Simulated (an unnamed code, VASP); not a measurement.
# Two plane-wave programs on Se

INCAR

```
  ALGO = Normal
  EDIFF = 1E-6
  EDIFFG = -0.04
  ENCUT = 600
  GGA = PE
  IBRION = 2
  ISIF = 3
  ISMEAR = 0
  LASPH = T
  LCHARG = F
  LREAL = F
  LWAVE = F
  NELM = 80
  NSW = 90
  PREC = Accurate
  SIGMA = 0.1
```

The input KPOINTS:

```
k-points
0
Gamma
  6 6 4
```

Contents of POSCAR:

```
Se
1.0
    3.7082984900      0.0000000000      0.0000000000
   -1.8541492500      3.2114807000      0.0000000000
    0.0000000000      0.0000000000      4.4649827500
Se
2
Direct
    0.3333333300      0.6666666700      0.0000000000
    0.6666666700      0.3333333300      0.0000000000
```

Input for the unnamed code:

```yaml
crystal:
  lattice:
    - [3.70829849, 0.0, 0.0]
    - [-1.85414925, 3.2114807, 0.0]
    - [0.0, 0.0, 4.46498275]
  atoms:
    - { symbol: Se, position: [0.33333333, 0.66666667, 0.0] }
    - { symbol: Se, position: [0.66666667, 0.33333333, 0.0] }
basis:
  ecutwfc: 420
kpoints:
  mp_grid: { grid: [6, 6, 4] }
hamiltonian:
  xc: pbe
scf:
  occupations: { method: gaussian, width: 0.1 }
  lower_state_search: "off"
output:
  forces: true
  stress: true
  eigenvalues: true
relax:
  adjacent_minimum: "off"
  f_tol: 0.04
  max_steps: 70
  cell: { stress_tol: 0.4 }
```

Alike in both runs: task relaxation of cell and atoms; functional PBE; k mesh 6 × 6 × 4; occupations gaussian, width 0.1 eV; no spin polarisation.

|  | VASP | unnamed code |
| --- | --- | --- |
| version | VASP 6.6.1 | unnamed code |
| potentials or method | VASP PAW PBE potentials, release 64 (Se) | scalar-relativistic, plane waves, PAW |
| plane-wave cutoff (eV) | 600 | 420 |
| valence electrons in the cell | 12 | 32 |

|  | VASP | unnamed code | unnamed code less VASP |
| --- | --- | --- | --- |
| gap on the k mesh at the Fermi level, each at its own relaxed structure (eV) | none | none | - |
| relaxed volume (Å³/atom) | 38.26 | 38.92 | +0.660 |
| relaxed length of the cell vector where the two differ most in proportion (Å) | 4.465 | 4.544 | +0.0784 |

A gap of «none» marks a metal or a gap that the smearing closes. VASP's potentials hold 12 valence electrons a cell and the unnamed code's 32, so a difference there can come from the potentials and not from the codes.

Noted on VASP's run: the volume moved by over 15 %.

How long it took:

|  | unnamed code | VASP |
| --- | --- | --- |
| wall time | 12 s | not given |
| run on | 1 thread | 1 core |
| processor | Arm Neoverse V2 | Intel Xeon 6975P-C (Granite Rapids) |
| launch command | `dft run input.yaml --threads 1 --pin off --max-ram 2560MiB --backend cpu --events-out ev --progress --plain --runs-dir out` | `mpirun -np 1 vasp_std > vasp.out` |

Each run was timed once on a shared host, so it is rough. The unnamed code's time covers its whole relaxation, of 9 steps. The unnamed code was a development build.
